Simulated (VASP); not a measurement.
# ZrB2 (P6/mmm) in VASP: a series of runs, part 2 of 2

VASP 6.6.1. The steps go on from the part before.

## (4) Single point, r2SCAN

This run uses another cell than the first one, of 10.18 Å³/atom.

Contents of POSCAR:

```
ZrB2
1.0
    3.1597105904      0.0000000000      0.0000000000
   -1.5798552952      2.7363896399      0.0000000000
    0.0000000000      0.0000000000      3.5318061562
Zr B
1 2
Direct
    0.0000000000      0.0000000000      0.0000000000
    0.3333333333      0.6666666667      0.5000000000
    0.6666666667      0.3333333333      0.5000000000
```

Contents of INCAR.step1:

```
SYSTEM = ZrB2
PREC = Accurate
ENCUT = 520
ISMEAR = 0
SIGMA = 0.05
LREAL = .FALSE.
LASPH = .TRUE.
NELM = 60
NBANDS = 16
GGA = PE
ALGO = Normal
EDIFF = 1E-4
LWAVE = .TRUE.
LCHARG = .FALSE.
```

Contents of INCAR.step2:

```
SYSTEM = ZrB2
PREC = Accurate
ENCUT = 520
EDIFF = 1E-6
ISMEAR = 0
SIGMA = 0.05
LREAL = .FALSE.
LASPH = .TRUE.
NELM = 60
ALGO = Normal
ISIF = 2
LWAVE = .FALSE.
LCHARG = .FALSE.
METAGGA = R2SCAN
LMIXTAU = .TRUE.
NBANDS = 16
ISTART = 1
```

Contents of KPOINTS:

```
Automatic mesh
0
G
  8 8 8
  0 0 0
```

Run with:

```bash
$ cat potpaw_PBE.64/Zr_sv/POTCAR potpaw_PBE.64/B/POTCAR > POTCAR
$ cp INCAR.step1 INCAR
$ mpirun -np 1 vasp_std > vasp.out
$ cp INCAR.step2 INCAR
$ mpirun -np 1 vasp_std > vasp.out
```

It took 31 s on 1 thread of Intel Xeon 6975P-C (Granite Rapids), shared host; peak memory 0.16 GiB.

It converged, with:

```
Free energy            : -40.6310 eV
Pressure               : 2.6 GPa
Band gap on the k mesh : zero (bands 9 and 10 overlap by 0.67 eV)
```

Levels at points of the mesh, in eV from the Fermi level:
```
           k point  band 6  band 7  band 8  band 9  band 10  band 11  band 12  band 13
(0.00, 0.00, 0.00)   -2.75   -2.75   -2.66   -2.60     3.68     3.68     4.49     4.49
(0.50, 0.00, 0.00)   -9.21   -4.15   -3.27   -2.77     2.32     2.50     5.25     5.34
(0.00, 0.00, 0.50)   -7.41   -1.02   -1.02    0.42     0.42     0.90     0.90     1.99
(0.50, 0.00, 0.50)   -7.54   -4.88   -4.37   -2.22     4.01     4.29     5.63     6.57
```

Caveat: the PAW data sets were made with another functional, which shifts forces and pressure a little.

## (5) Single point, r2SCAN+rVV10

This run uses another cell than the first one, of 10.18 Å³/atom.

Contents of POSCAR:

```
ZrB2
1.0
    3.1604055026      0.0000000000      0.0000000000
   -1.5802027513      2.7369914515      0.0000000000
    0.0000000000      0.0000000000      3.5302531748
Zr B
1 2
Direct
    0.0000000000      0.0000000000      0.0000000000
    0.3333333333      0.6666666667      0.5000000000
    0.6666666667      0.3333333333      0.5000000000
```

Contents of INCAR.step1:

```
SYSTEM = ZrB2
PREC = Accurate
ENCUT = 520
ISMEAR = 0
SIGMA = 0.05
LREAL = .False.
LASPH = .True.
NELM = 80
NBANDS = 16
GGA = PE
ALGO = Normal
EDIFF = 1E-4
LWAVE = .True.
LCHARG = .False.
```

Contents of INCAR.step2:

```
SYSTEM = ZrB2
PREC = Accurate
ENCUT = 520
EDIFF = 1E-7
ISMEAR = 0
SIGMA = 0.05
LREAL = .False.
LASPH = .True.
NELM = 80
ALGO = Normal
ISIF = 2
LWAVE = .False.
LCHARG = .False.
METAGGA = R2SCAN
LMIXTAU = .True.
LUSE_VDW = .True.
IVDW_NL = 2
BPARAM = 11.95
CPARAM = 0.0093
NBANDS = 16
ISTART = 1
```

Contents of KPOINTS:

```
regular mesh
0
Gamma
  8 8 8
  0 0 0
```

Potentials or basis: VASP PAW PBE potentials, release 64 (Zr_sv, B).

Run with:

```bash
$ cat potpaw_PBE.64/Zr_sv/POTCAR potpaw_PBE.64/B/POTCAR > POTCAR
$ cp INCAR.step1 INCAR
$ mpirun -np 1 vasp_std > vasp.out
$ cp INCAR.step2 INCAR
$ mpirun -np 1 vasp_std > vasp.out
```

OUTCAR:

```text
SYSTEM = ZrB2
   PREC = Accurate
   ENCUT = 520
   EDIFF = 1E-7
   ISMEAR = 0
   LREAL = .False.
   LASPH = .True.
   NELM = 80
   ISIF = 2
   METAGGA = R2SCAN
   IVDW_NL = 2
   BPARAM = 11.95
   ISTART = 1

 ion  position               nearest neighbor table
   1  0.000  0.000  0.000-   2 2.54   3 2.54   2 2.54   3 2.54   2 2.54   2 2.54   3 2.54   3 2.54
                             3 2.54   3 2.54   2 2.54   2 2.54
   2  0.333  0.667  0.500-   3 1.82   3 1.82   3 1.82   1 2.54   1 2.54   1 2.54   1 2.54   1 2.54
                             1 2.54
[... 661 lines left out ...]
  --------------------------------------------------------------------------------------
  -------------------------------------------------------------------------------------
  Total        0.3411673      0.3411673      0.3411495      0.0000000     -0.0000000     -0.0000000
  in kB       17.9001167     17.9001167     17.8991823      0.0000000     -0.0000000     -0.0000000
  external PRESSURE =      17.8998052 kB  Pullay stress =       0.0000000 kB

 VOLUME and BASIS-vectors are now :
 -----------------------------------------------------------------------------
  energy-cutoff  :      520.00
  volume of cell :       30.54
      direct lattice vectors                 reciprocal lattice vectors
     3.160405503  0.000000000  0.000000000     0.316415093  0.182682339  0.000000000
    -1.580202751  2.736991451  0.000000000     0.000000000  0.365364678  0.000000000
     0.000000000  0.000000000  3.530253175     0.000000000  0.000000000  0.283265803

 POSITION                                       TOTAL-FORCE (eV/Angst)
 -----------------------------------------------------------------------------------
      0.00000      0.00000      0.00000         0.000000      0.000000      0.000000
     -0.00000      1.82466      1.76513        -0.000000      0.000000      0.000000
      1.58020      0.91233      1.76513         0.000000     -0.000000      0.000000
 -----------------------------------------------------------------------------------
    total drift:                               -0.000000      0.000000     -0.000000

  FREE ENERGIE OF THE ION-ELECTRON SYSTEM (eV)
  ---------------------------------------------------
  free  energy   TOTEN  =       -40.4341459787 eV

  energy  without entropy=      -40.4334952723  energy(sigma->0) =      -40.43382063
```

OUTCAR.step1:

```text
SYSTEM = ZrB2
   PREC = Accurate
   ENCUT = 520
   ISMEAR = 0
   LREAL = .False.
   LASPH = .True.
   NELM = 80
[... 684 lines left out ...]
      0.00000      0.00000      0.00000         0.000000      0.000000      0.000000
     -0.00000      1.82466      1.76513        -0.000000      0.000000      0.000000
      1.58020      0.91233      1.76513         0.000000     -0.000000      0.000000
 -----------------------------------------------------------------------------------
    total drift:                               -0.000000      0.000000      0.000000

  FREE ENERGIE OF THE ION-ELECTRON SYSTEM (eV)
  ---------------------------------------------------
  free  energy   TOTEN  =       -24.9728551277 eV

  energy  without entropy=      -24.9721573792  energy(sigma->0) =      -24.97250625
```

It took 53 s on 1 thread of Intel Xeon 6975P-C (Granite Rapids), shared host; peak memory 0.24 GiB.

Results:

```yaml
Free_energy: -40.4341 eV
Pressure: 1.8 GPa
Band_gap_on_the_k_mesh: zero (bands 9 and 10 overlap by 0.67 eV)
```

Levels at points of the mesh, in eV from the Fermi level:
```tsv
k point	band 5	band 6	band 7	band 8	band 9	band 10	band 11	band 12	band 13	band 14
(0.00, 0.00, 0.00)	-13.65	-2.75	-2.75	-2.67	-2.59	3.69	3.69	4.50	4.50	5.04
(0.50, 0.00, 0.00)	-9.56	-9.20	-4.15	-3.27	-2.78	2.33	2.51	5.26	5.34	6.80
(0.00, 0.00, 0.50)	-11.55	-7.41	-1.01	-1.01	0.42	0.42	0.90	0.90	2.01	5.34
(0.50, 0.00, 0.50)	-10.67	-7.54	-4.88	-4.38	-2.22	4.03	4.28	5.64	6.59	6.90
```

Caveat: the PAW data sets were made with another functional, which shifts forces and pressure a little.

## (6) Overview

| level | cell | gap on the mesh (eV) | pressure (GPa) |
| --- | --- | --- | --- |
| r2SCAN+rVV10 | a = 3.146, b = 3.146, c = 3.512 Å, angles 90.0, 90.0, 120.0°, 3 atoms | none | 5.4 |
| r2SCAN | a = 3.150, b = 3.150, c = 3.518 Å, angles 90.0, 90.0, 120.0°, 3 atoms | none | 5.2 |
| r2SCAN | a = 3.160, b = 3.160, c = 3.532 Å, angles 90.0, 90.0, 120.0°, 3 atoms | none | 2.6 |
| r2SCAN+rVV10 | a = 3.160, b = 3.160, c = 3.530 Å, angles 90.0, 90.0, 120.0°, 3 atoms | none | 1.8 |

Alike in all rows: task single point; potentials or basis VASP PAW PBE potentials, release 64 (Zr_sv, B); no spin polarisation; k mesh 8 × 8 × 8; cutoff (eV) 520; smearing gaussian 0.05 eV.

Caveats: the PAW data sets were made with another functional, which shifts forces and pressure a little; the cell stands under pressure (at least some runs).

Total energies depend on the potentials used, so only differences within one code and one set of settings carry meaning.
